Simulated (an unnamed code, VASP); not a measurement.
## PbSe: VASP beside the unnamed code

```
Pb Se
1.0
     0.00000   12.02653    2.58129
     3.28307   -0.18753    3.30134
     3.28307   12.21405   -0.72005
Pb Se
2 2
Direct
  0.17469 0.78192 0.21808
  0.79552 0.17789 0.82211
  0.73087 0.33827 0.66173
  0.26492 0.66792 0.33208
```

Alike in both runs: task single point; functional PBE; k mesh 6 × 6 × 6; occupations gaussian, width 0.02 eV; no spin polarisation.

|  | VASP | unnamed code |
| --- | --- | --- |
| version | VASP 6.6.1 | unnamed code |
| potentials or method | VASP PAW PBE potentials, release 64 (Pb_d, Se) | scalar-relativistic, plane waves, PAW |
| plane-wave cutoff (eV) | 520 | 420 |
| valence electrons in the cell | 40 | 60 |

|  | VASP | unnamed code | unnamed code less VASP |
| --- | --- | --- | --- |
| gap on the k mesh at the Fermi level (eV) | 1.15 | 1.16 | +0.004 |
| least direct gap on the mesh (eV) | 1.29 | 1.29 | +0.002 |
| pressure (GPa) | 0.1 | 0.1 | 0.00 |
| traceless stress, the component that is largest in VASP (GPa) | 3.43 | 3.41 | -0.024 |
| rms of the force components (eV/Å) | 1.089 | 1.081 | -0.0073 |

Atom by atom the forces differ by 0.009 eV/Å (rms over components). The functional is the same, so the differences come from potentials, cutoffs and numerics. VASP's potentials hold 40 valence electrons a cell and the unnamed code's 60, so a difference there can come from the potentials and not from the codes.

Spin-orbit coupling is off throughout.

Time and hardware:

- unnamed code: 102 s of wall time on 1 thread (processor not recorded), started by `dft run input.yaml --threads 1 --pin off --max-ram 1331MiB --backend cpu --events-out ev --progress --plain --runs-dir out`.

Each run was timed once on a shared host, so it is rough. A time includes anything else that the run computed. The unnamed code was a development build. These times show the scale of the cost.
